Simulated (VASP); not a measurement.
A run of VASP 6.6.1 is set up as follows.

File POSCAR:

```
MgSe
1.0
    0.0000000000      2.7362756103      2.7362756103
    2.7362756103      0.0000000000      2.7362756103
    2.7362756103      2.7362756103      0.0000000000
Mg Se
1 1
Direct
    0.0000000000      0.0000000000      0.0000000000
    0.5000000000      0.5000000000      0.5000000000
```

INCAR.step1

```
PREC = Accurate
ENCUT = 500
EDIFF = 1E-8
ISMEAR = 0
SIGMA = 0.01
LREAL = F
LASPH = T
NELM = 60
ALGO = Normal
LWAVE = T
LCHARG = F
```

Contents of INCAR.step2:

```
PREC = Accurate
ENCUT = 500
EDIFF = 1E-8
ISMEAR = 0
SIGMA = 0.01
LREAL = F
LASPH = T
NELM = 1
ALGO = Exact
LWAVE = T
LCHARG = F
NBANDS = 34
LOPTICS = T
ISTART = 1
```

Contents of INCAR.step3:

```
PREC = Accurate
ENCUT = 500
EDIFF = 1E-8
ISMEAR = 0
SIGMA = 0.01
LREAL = F
LASPH = T
ALGO = EVGW0
LWAVE = F
LCHARG = F
NELMGW = 1
NBANDS = 34
ENCUTGW = 60
NOMEGA = 48
PRECFOCK = Fast
ISTART = 1
NBANDSGW = 12
```

KPOINTS

```
Automatic mesh
0
Gamma
  4 4 4
```

Potentials or basis: VASP PAW LDA potentials, release 64 (Mg_GW, Se_GW).

Launch:

```console
$ cat potpaw_LDA.64/Mg_GW/POTCAR potpaw_LDA.64/Se_GW/POTCAR > POTCAR
$ cp INCAR.step1 INCAR
$ mpirun -np 1 vasp_std > vasp.out
$ cp INCAR.step2 INCAR
$ mpirun -np 1 vasp_std > vasp.out
$ cp INCAR.step3 INCAR
$ mpirun -np 1 vasp_std > vasp.out
```

Predict the quasiparticle gap.

2.58 eV.

Estimate the least direct quasiparticle gap.

3.50 eV.

Predict the band gap on the k mesh, mean-field level.

1.59 eV, indirect (least direct gap 2.29 eV).

Caveat: the k points lie up to 0.50 Å⁻¹ apart; bands, screening cutoff and mesh are small and nothing is extrapolated, so the quasiparticle values aren't converged. A k mesh can miss the band edges.

The VASP run behind this (2 atoms in its input) needed 36 s of wall time on one MPI rank of Intel Xeon 6975P-C. The host was shared with other jobs, which can slow a run.
